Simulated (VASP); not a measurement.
# HfIrO3 (Cmcm) in VASP: further runs

HfIrO3 is run at these levels: r2SCAN+D3(BJ)+U, r2SCAN+U; tasks: single point.

Program: VASP 6.6.1. These are calculated values, not measurements. Logs are shortened: lines on timing, memory, paths and dates and some standing lists are left out, and cuts for length are marked.

## Step 1: The cell of the first run

It takes space group Cmcm (No. 63, orthorhombic). Conventional cell: a = 3.048 Å, b = 9.582 Å, c = 7.081 Å, α = 90.00°, β = 90.00°, γ = 90.00°. Within 3.2 Å of Hf (site symmetry m2m) lie 9 O at 2.27 to 3.11 Å and 2 Ir at 2.98 Å and 2 Hf at 3.05 Å. Ir (site symmetry 2/m) has 6 O at 1.91 to 1.98 Å within 2.5 Å. O (site symmetry m2m) has 2 Ir at 1.91 Å and 2 Hf at 2.27 Å within 2.5 Å. Within 2.7 Å of O (site symmetry m) lie 2 Ir at 1.98 Å and 3 Hf at 2.39 to 2.43 Å and 3 O at 2.53 to 2.66 Å.

## Step 2: Single point, r2SCAN+D3(BJ)+U

The input, POSCAR:

```
HfIrO3
1.0
    3.0480763200      0.0000000000      0.0000000000
    1.5240386600     -4.7909703600      0.0000000000
    0.0000000000      0.0000000000     -7.0806646600
Hf Ir O
2 2 6
Direct
    0.2496000000      0.5008000000      0.7500000000
    0.7504000000      0.4992000000      0.2500000000
    0.0000000000      0.0000000000      0.0000000000
    0.0000000000      0.0000000000      0.5000000000
    0.9251200000      0.1497600000      0.7500000000
    0.0748800000      0.8502400000      0.2500000000
    0.6267300000      0.7465400000      0.9500600000
    0.3732700000      0.2534600000      0.4500600000
    0.3732700000      0.2534600000      0.0499400000
    0.6267300000      0.7465400000      0.5499400000
```

The input, INCAR.step1:

```
  ALGO = Normal
  EDIFF = 1E-4
  ENCUT = 520
  GGA = PE
  ISMEAR = -5
  LASPH = T
  LCHARG = F
  LDAU = T
  LDAUJ = 0 0 0
  LDAUL = -1 2 -1
  LDAUTYPE = 2
  LDAUU = 0 3.82 0
  LMAXMIX = 4
  LREAL = F
  LWAVE = T
  NBANDS = 48
  NELM = 150
  PREC = Accurate
  SIGMA = 0.1
```

The input, INCAR.step2:

```
  ALGO = Normal
  EDIFF = 1E-7
  ENCUT = 520
  ISIF = 2
  ISMEAR = -5
  ISTART = 1
  IVDW = 12
  LASPH = T
  LCHARG = F
  LDAU = T
  LDAUJ = 0 0 0
  LDAUL = -1 2 -1
  LDAUPRINT = 1
  LDAUTYPE = 2
  LDAUU = 0 3.82 0
  LMAXMIX = 4
  LMIXTAU = T
  LREAL = F
  LWAVE = F
  METAGGA = R2SCAN
  NBANDS = 48
  NELM = 150
  PREC = Accurate
  SIGMA = 0.1
  VDW_A1 = 0.49484001
  VDW_A2 = 5.73083694
  VDW_S6 = 1.0
  VDW_S8 = 0.78981345
```

The input, KPOINTS:

```
k-points
0
Gamma
  6 6 3
```

Potentials or basis: VASP PAW PBE potentials, release 64 (Hf_pv, Ir, O).

Run with:

```sh
$ cat potpaw_PBE.64/Hf_pv/POTCAR potpaw_PBE.64/Ir/POTCAR potpaw_PBE.64/O/POTCAR > POTCAR
$ cp INCAR.step1 INCAR
$ mpirun -np 1 vasp_std > vasp.out
$ cp INCAR.step2 INCAR
$ mpirun -np 1 vasp_std > vasp.out
```

OUTCAR:

```text
EDIFF = 1E-7
   ENCUT = 520
   ISIF = 2
   ISMEAR = -5
   ISTART = 1
   IVDW = 12
   LASPH = T
   LREAL = F
   METAGGA = R2SCAN
   NELM = 150
   PREC = Accurate
 IVDW          = 12

 ion  position               nearest neighbor table
   1  0.250  0.501  0.750-   5 2.27   5 2.27   7 2.39  10 2.39   7 2.39  10 2.39   9 2.43   8 2.43
                             4 2.98   3 2.98   4 3.35   3 3.35   3 3.35   4 3.35   2 3.85   2 3.85
   2  0.750  0.499  0.250-   6 2.27   6 2.27   8 2.39   9 2.39   9 2.39   8 2.39  10 2.43   7 2.43
                             3 2.98   4 2.98   4 3.35   3 3.35   3 3.35   4 3.35   1 3.85   1 3.85
   3  0.000  0.000  0.000-   5 1.91   6 1.91   7 1.98   9 1.98   9 1.98   7 1.98   2 2.98   1 2.98
                             1 3.35   2 3.35   1 3.35   2 3.35
   4  0.000  0.000  0.500-   5 1.91   6 1.91  10 1.98   8 1.98  10 1.98   8 1.98   2 2.98   1 2.98
                             1 3.35   2 3.35   1 3.35   2 3.35
   5  0.925  0.150  0.750-   3 1.91   4 1.91   1 2.27   1 2.27
   6  0.075  0.850  0.250-   3 1.91   4 1.91   2 2.27   2 2.27
   7  0.627  0.747  0.950-   3 1.98   3 1.98   1 2.39   1 2.39   2 2.43
   8  0.373  0.253  0.450-   4 1.98   4 1.98   2 2.39   2 2.39   1 2.43
   9  0.373  0.253  0.050-   3 1.98   3 1.98   2 2.39   2 2.39   1 2.43
  10  0.627  0.747  0.550-   4 1.98   4 1.98   1 2.39   1 2.39   2 2.43

  LATTYP: Found a base centered orthorhombic cell.
 ALAT       =     3.0480763200
 B/A-ratio  =     3.1436026248
 C/A-ratio  =     2.3229945437

  Lattice vectors:

 A1 = (   1.5240376600,   4.7909703600,   0.0000000000)
 A2 = (   1.5240386600,  -4.7909703600,   0.0000000000)
 A3 = (   0.0000000000,   0.0000000000,  -7.0806646600)

Analysis of symmetry for initial positions (statically):
=====================================================================
 Subroutine PRICEL returns:
 Original cell was already a primitive cell.

 Routine SETGRP: Setting up the symmetry group for a
 base centered orthorhombic supercell.

 Subroutine GETGRP returns: Found  8 space group operations
 (whereof  4 operations were pure point group operations)
 out of a pool of  8 trial point group operations.

The static configuration has the point symmetry C_2h.
 The point group associated with its full space group is D_2h.

Analysis of symmetry for dynamics (positions and initial velocities):
=====================================================================
 Subroutine PRICEL returns:
 Original cell was already a primitive cell.

 Routine SETGRP: Setting up the symmetry group for a
 base centered orthorhombic supercell.

 Subroutine GETGRP returns: Found  8 space group operations
 (whereof  4 operations were pure point group operations)
 out of a pool of  8 trial point group operations.

The dynamic configuration has the point symmetry C_2h.
 The point group associated with its full space group is D_2h.

 Subroutine INISYM returns: Found  8 space group operations
 (whereof  4 operations are pure point group operations),
 and found     1 'primitive' translations

----------------------------------------------------------------------------------------

                                     Primitive cell

  volume of cell :     103.4007

  direct lattice vectors                    reciprocal lattice vectors
     3.048076320  0.000000000  0.000000000     0.328075775  0.104363026  0.000000000
[... 151 lines left out ...]
spin component  1

  0.4791  0.0000  0.0000 -0.1640  0.0000
  0.0000  0.8413  0.1942 -0.0000 -0.0253
  0.0000  0.1942  0.6272 -0.0000  0.0796
 -0.1640 -0.0000 -0.0000  0.9460  0.0000
  0.0000 -0.0253  0.0796  0.0000  0.9514

spin component  2

  0.4791  0.0000  0.0000 -0.1640  0.0000
  0.0000  0.8413  0.1942 -0.0000 -0.0253
  0.0000  0.1942  0.6272 -0.0000  0.0796
 -0.1640 -0.0000 -0.0000  0.9460  0.0000
  0.0000 -0.0253  0.0796  0.0000  0.9514

 occupancies and eigenvectors

  o =  0.4272  v =  0.9535  0.0000 -0.0000  0.3015  0.0000  0.0000  0.0000  0.0000  0.0000  0.0000      0.0000  0.0000  0.0000  0.0000  0.0000  0.0000  0.0000  0.0000  0.0000  0.0000
  o =  0.4272  v =  0.0000  0.0000  0.0000  0.0000  0.0000  0.9535  0.0000 -0.0000  0.3015  0.0000      0.0000  0.0000  0.0000  0.0000  0.0000  0.0000  0.0000  0.0000  0.0000  0.0000
  o =  0.4979  v = -0.0000  0.4942 -0.8511 -0.0000  0.1770  0.0000  0.0000  0.0000  0.0000  0.0000      0.0000  0.0000  0.0000  0.0000  0.0000  0.0000  0.0000  0.0000  0.0000  0.0000
  o =  0.4979  v =  0.0000  0.0000  0.0000  0.0000  0.0000 -0.0000  0.4942 -0.8511 -0.0000  0.1770      0.0000  0.0000  0.0000  0.0000  0.0000  0.0000  0.0000  0.0000  0.0000  0.0000
  o =  0.9419  v = -0.0000  0.7418  0.3067  0.0000 -0.5964  0.0000  0.0000  0.0000  0.0000  0.0000      0.0000  0.0000  0.0000  0.0000  0.0000  0.0000  0.0000  0.0000  0.0000  0.0000
  o =  0.9419  v =  0.0000  0.0000  0.0000  0.0000  0.0000 -0.0000  0.7418  0.3067  0.0000 -0.5964      0.0000  0.0000  0.0000  0.0000  0.0000  0.0000  0.0000  0.0000  0.0000  0.0000
  o =  0.9801  v = -0.0000  0.4533  0.4261  0.0000  0.7829  0.0000  0.0000  0.0000  0.0000  0.0000      0.0000  0.0000  0.0000  0.0000  0.0000  0.0000  0.0000  0.0000  0.0000  0.0000
  o =  0.9801  v =  0.0000  0.0000  0.0000  0.0000  0.0000 -0.0000  0.4533  0.4261  0.0000  0.7829      0.0000  0.0000  0.0000  0.0000  0.0000  0.0000  0.0000  0.0000  0.0000  0.0000
  o =  0.9979  v =  0.0000  0.0000  0.0000  0.0000  0.0000 -0.3015 -0.0000 -0.0000  0.9535 -0.0000      0.0000  0.0000  0.0000  0.0000  0.0000  0.0000  0.0000  0.0000  0.0000  0.0000
  o =  0.9979  v = -0.3015 -0.0000 -0.0000  0.9535 -0.0000  0.0000  0.0000  0.0000  0.0000  0.0000      0.0000  0.0000  0.0000  0.0000  0.0000  0.0000  0.0000  0.0000  0.0000  0.0000

atom =   4  type =  2  l = 2

 onsite density matrix

spin component  1

  0.4791 -0.0000  0.0000  0.1640  0.0000
 -0.0000  0.8413 -0.1942 -0.0000  0.0253
  0.0000 -0.1942  0.6272  0.0000  0.0796
  0.1640 -0.0000  0.0000  0.9460 -0.0000
  0.0000  0.0253  0.0796 -0.0000  0.9514

spin component  2

  0.4791 -0.0000  0.0000  0.1640  0.0000
 -0.0000  0.8413 -0.1942 -0.0000  0.0253
  0.0000 -0.1942  0.6272  0.0000  0.0796
  0.1640 -0.0000  0.0000  0.9460 -0.0000
  0.0000  0.0253  0.0796 -0.0000  0.9514

 occupancies and eigenvectors

  o =  0.4272  v =  0.9535 -0.0000 -0.0000 -0.3015  0.0000  0.0000  0.0000  0.0000  0.0000  0.0000      0.0000  0.0000  0.0000  0.0000  0.0000  0.0000  0.0000  0.0000  0.0000  0.0000
  o =  0.4272  v =  0.0000  0.0000  0.0000  0.0000  0.0000  0.9535 -0.0000 -0.0000 -0.3015  0.0000      0.0000  0.0000  0.0000  0.0000  0.0000  0.0000  0.0000  0.0000  0.0000  0.0000
  o =  0.4979  v = -0.0000 -0.4942 -0.8511  0.0000  0.1770  0.0000  0.0000  0.0000  0.0000  0.0000      0.0000  0.0000  0.0000  0.0000  0.0000  0.0000  0.0000  0.0000  0.0000  0.0000
  o =  0.4979  v =  0.0000  0.0000  0.0000  0.0000  0.0000 -0.0000 -0.4942 -0.8511  0.0000  0.1770      0.0000  0.0000  0.0000  0.0000  0.0000  0.0000  0.0000  0.0000  0.0000  0.0000
  o =  0.9419  v = -0.0000 -0.7418  0.3067 -0.0000 -0.5964  0.0000  0.0000  0.0000  0.0000  0.0000      0.0000  0.0000  0.0000  0.0000  0.0000  0.0000  0.0000  0.0000  0.0000  0.0000
  o =  0.9419  v =  0.0000  0.0000  0.0000  0.0000  0.0000 -0.0000 -0.7418  0.3067 -0.0000 -0.5964      0.0000  0.0000  0.0000  0.0000  0.0000  0.0000  0.0000  0.0000  0.0000  0.0000
  o =  0.9801  v =  0.0000  0.4533 -0.4261  0.0000 -0.7829  0.0000  0.0000  0.0000  0.0000  0.0000      0.0000  0.0000  0.0000  0.0000  0.0000  0.0000  0.0000  0.0000  0.0000  0.0000
  o =  0.9801  v =  0.0000  0.0000  0.0000  0.0000  0.0000  0.0000  0.4533 -0.4261  0.0000 -0.7829      0.0000  0.0000  0.0000  0.0000  0.0000  0.0000  0.0000  0.0000  0.0000  0.0000
  o =  0.9979  v =  0.0000  0.0000  0.0000  0.0000  0.0000  0.3015 -0.0000  0.0000  0.9535  0.0000      0.0000  0.0000  0.0000  0.0000  0.0000  0.0000  0.0000  0.0000  0.0000  0.0000
  o =  0.9979  v =  0.3015 -0.0000  0.0000  0.9535  0.0000  0.0000  0.0000  0.0000  0.0000  0.0000      0.0000  0.0000  0.0000  0.0000  0.0000  0.0000  0.0000  0.0000  0.0000  0.0000

 number of electron      73.9999998 magnetization

 Free energy of the ion-electron system (eV)
  ---------------------------------------------------
  ext. energy  EPLUGINS =         0.00000000
  ---------------------------------------------------
  free energy    TOTEN  =      -240.49564654 eV

  energy without entropy =     -240.49564654  energy(sigma->0) =     -240.49564654

 E-fermi :   9.6363     XC(G=0): -13.4906

 val. band max:        9.5748987757   @ k =   0.1667   0.0000   0.0000
 cond. band min:       9.6410577587   @ k =  -0.3333   0.3333   0.3333
 fundamental gap:      0.0661589830
 Fermi energy:         9.6363452178

 k-point     1 :       0.0000    0.0000    0.0000
  band No.  band energies     occupation
      1     -25.5170      2.00000
      2     -25.3549      2.00000
      3     -25.1865      2.00000
      4     -25.1599      2.00000
      5     -24.5757      2.00000
      6     -24.5632      2.00000
[... 1213 lines left out ...]
     47      12.3281      0.00000
     48      12.8169      0.00000

 [... further k-points ...]

------------------------ aborting loop because EDIFF is reached ----------------------------------------

 Edisp (eV)   -1.44278

 E8    (eV) :    -0.4889

  FORCE on cell =-STRESS in cart. coord.  units (eV):
  Direction    XX          YY          ZZ          XY          YZ          ZX
  --------------------------------------------------------------------------------------
  -------------------------------------------------------------------------------------
  Total       8.76536    10.16074    16.83723    -0.00000     0.00000     0.00000
  in kB     135.81795   157.43906   260.89023    -0.00002     0.00000     0.00000
  external pressure =      184.72 kB  Pullay stress =        0.00 kB

 VOLUME and BASIS-vectors are now :
 -----------------------------------------------------------------------------
  energy-cutoff  :      520.00
  volume of cell :      103.40
      direct lattice vectors                 reciprocal lattice vectors
     3.048076320  0.000000000  0.000000000     0.328075775  0.104363026  0.000000000
     1.524038660 -4.790970360  0.000000000     0.000000000 -0.208725983  0.000000000
     0.000000000  0.000000000 -7.080664660     0.000000000  0.000000000 -0.141229679

 POSITION                                       TOTAL-FORCE (eV/Angst)
 -----------------------------------------------------------------------------------
      1.52404     -2.39932     -5.31050        -0.000000      1.040159     -0.000000
      3.04808     -2.39165     -1.77017         0.000000     -1.040159     -0.000000
      0.00000      0.00000      0.00000         0.000000     -0.000000     -0.000000
      0.00000      0.00000     -3.54033         0.000000     -0.000000     -0.000000
      3.04808     -0.71750     -5.31050         0.000000     -4.400243     -0.000000
      1.52404     -4.07347     -1.77017        -0.000000      4.400243     -0.000000
      3.04808     -3.57665     -6.72706        -0.000000      3.715522      0.015790
      1.52404     -1.21432     -3.18672         0.000000     -3.715522      0.015790
      1.52404     -1.21432     -0.35361         0.000000     -3.715522     -0.015790
      3.04808     -3.57665     -3.89394        -0.000000      3.715522     -0.015790
 -----------------------------------------------------------------------------------
    total drift:                                0.000000     -0.000000     -0.000000

  FREE ENERGIE OF THE ION-ELECTRON SYSTEM (eV)
  ---------------------------------------------------
  free  energy   TOTEN  =      -241.9384272787 eV

  energy  without entropy=     -241.9384272787  energy(sigma->0) =     -241.93842728
```

Run time: 8.4 min. Hardware: 1 thread of Intel Xeon Platinum 8259CL at 2.50GHz (Skylake/Cascade Lake), shared host; peak memory 0.3 GiB.

What came out:

- Free energy: -241.9384 eV
- Pressure: 18.5 GPa
- Largest force: 4.400 eV/Å
- Band gap on the k mesh: zero (bands 37 and 38 overlap by 1.59 eV)
- Dispersion energy per atom: -0.144 eV

Forces in eV/Å, atoms in the order of the input:
```
Hf   0.000  1.040  0.000
Hf   0.000 -1.040  0.000
Ir   0.000  0.000  0.000
Ir   0.000  0.000  0.000
O    0.000 -4.400  0.000
O    0.000  4.400  0.000
O    0.000  3.716  0.016
O    0.000 -3.716  0.016
O    0.000 -3.716 -0.016
O    0.000  3.716 -0.016
```

Stress tensor (GPa, compression positive):
```
13.58  0.00  0.00
 0.00 15.74  0.00
 0.00  0.00 26.09
```

Eigenvalues of the final occupation matrices:
```tsv
site	spin	trace	eigenvalues
site 3 d	1	3.85	0.43 0.50 0.94 0.98 1.00
site 3 d	2	3.85	0.43 0.50 0.94 0.98 1.00
site 4 d	1	3.85	0.43 0.50 0.94 0.98 1.00
site 4 d	2	3.85	0.43 0.50 0.94 0.98 1.00
```

Caveat: the k points lie up to 0.36 Å⁻¹ apart, too coarse for converged energies and pressures of a metal; the PAW data sets were made with another functional, which shifts forces and pressure a little; spin-orbit coupling is left out, which moves the levels of the heavy elements; U without spin polarisation on a metal has little footing; tetrahedron occupations give inexact forces and stress in metals.

## Step 3: Single point, r2SCAN+U

POSCAR is that of step 2.

The input, INCAR.step1:

```
SYSTEM = HfIrO3
  ALGO = Normal
  EDIFF = 1E-4
  ENCUT = 520
  GGA = PE
  ISMEAR = -1
  LASPH = .True.
  LCHARG = .False.
  LDAU = .True.
  LDAUJ = 0 0 0
  LDAUL = -1 2 -1
  LDAUTYPE = 2
  LDAUU = 0 3.82 0
  LMAXMIX = 4
  LREAL = .False.
  LWAVE = .True.
  NBANDS = 48
  NELM = 150
  PREC = Accurate
  SIGMA = 0.1
```

The input, INCAR.step2:

```
SYSTEM = HfIrO3
  ALGO = Normal
  EDIFF = 1E-7
  ENCUT = 520
  ISIF = 2
  ISMEAR = -1
  ISTART = 1
  LASPH = .True.
  LCHARG = .True.
  LDAU = .True.
  LDAUJ = 0 0 0
  LDAUL = -1 2 -1
  LDAUPRINT = 1
  LDAUTYPE = 2
  LDAUU = 0 3.82 0
  LELF = .True.
  LMAXMIX = 4
  LMIXTAU = .True.
  LREAL = .False.
  LVHAR = .True.
  LWAVE = .False.
  METAGGA = R2SCAN
  NBANDS = 48
  NELM = 150
  PREC = Accurate
  SIGMA = 0.1
```

The input, KPOINTS:

```
k-points
0
Gamma
  6 6 3
  0 0 0
```

Potentials or basis: VASP PAW PBE potentials, release 64 (Hf_pv, Ir, O).

Run with:

```sh
$ cat potpaw_PBE.64/Hf_pv/POTCAR potpaw_PBE.64/Ir/POTCAR potpaw_PBE.64/O/POTCAR > POTCAR
$ cp INCAR.step1 INCAR
$ mpirun -np 1 vasp_std > vasp.out
$ cp INCAR.step2 INCAR
$ mpirun -np 1 vasp_std > vasp.out
```

Wall time 16 min (1 thread of AMD EPYC 7R13 (Zen 3), shared host); peak memory 0.27 GiB.

Results (log left out):

| Property | Result |
| --- | --- |
| Free energy | -240.5347 eV |
| Pressure | 20.8 GPa |
| Largest force | 4.398 eV/Å |
| Band gap on the k mesh | zero (bands 37 and 38 overlap by 1.59 eV) |

Forces in eV/Å, atoms in the order of the input:
```
Hf   0.000  1.023  0.000
Hf   0.000 -1.023  0.000
Ir   0.000  0.000  0.000
Ir   0.000  0.000  0.000
O    0.000 -4.398  0.000
O    0.000  4.398  0.000
O    0.000  3.731  0.034
O    0.000 -3.731  0.034
O    0.000 -3.731 -0.034
O    0.000  3.731 -0.034
```

Stress tensor (GPa, compression positive):
```
16.07  0.00  0.00
 0.00 18.18  0.00
 0.00  0.00 28.27
```

Levels at points of the mesh, in eV from the Fermi level:
```
           k point  band 35  band 36  band 37  band 38  band 39  band 40  band 41  band 42
(0.00, 0.00, 0.00)    -3.39    -2.76    -1.14    -0.25     0.34     0.66     0.67     0.76
(0.50, 0.00, 0.00)    -3.53    -2.77     0.30     0.79     0.99     1.16     1.46     1.99
(0.00, 0.50, 0.00)    -3.41    -2.85    -1.57    -0.97     1.07     1.14     1.19     1.25
```

Eigenvalues of the final occupation matrices:
| site | spin | trace | eigenvalues |
| --- | --- | --- | --- |
| site 3 d | 1 | 3.85 | 0.43 0.50 0.94 0.98 1.00 |
| site 3 d | 2 | 3.85 | 0.43 0.50 0.94 0.98 1.00 |
| site 4 d | 1 | 3.85 | 0.43 0.50 0.94 0.98 1.00 |
| site 4 d | 2 | 3.85 | 0.43 0.50 0.94 0.98 1.00 |

Caveat: the k points lie up to 0.36 Å⁻¹ apart, too coarse for converged energies and pressures of a metal; the PAW data sets were made with another functional, which shifts forces and pressure a little; spin-orbit coupling is left out, which moves the levels of the heavy elements; U without spin polarisation on a metal has little footing.

The gap in the log of VASP goes by the Fermi energy; the results here count the filled bands.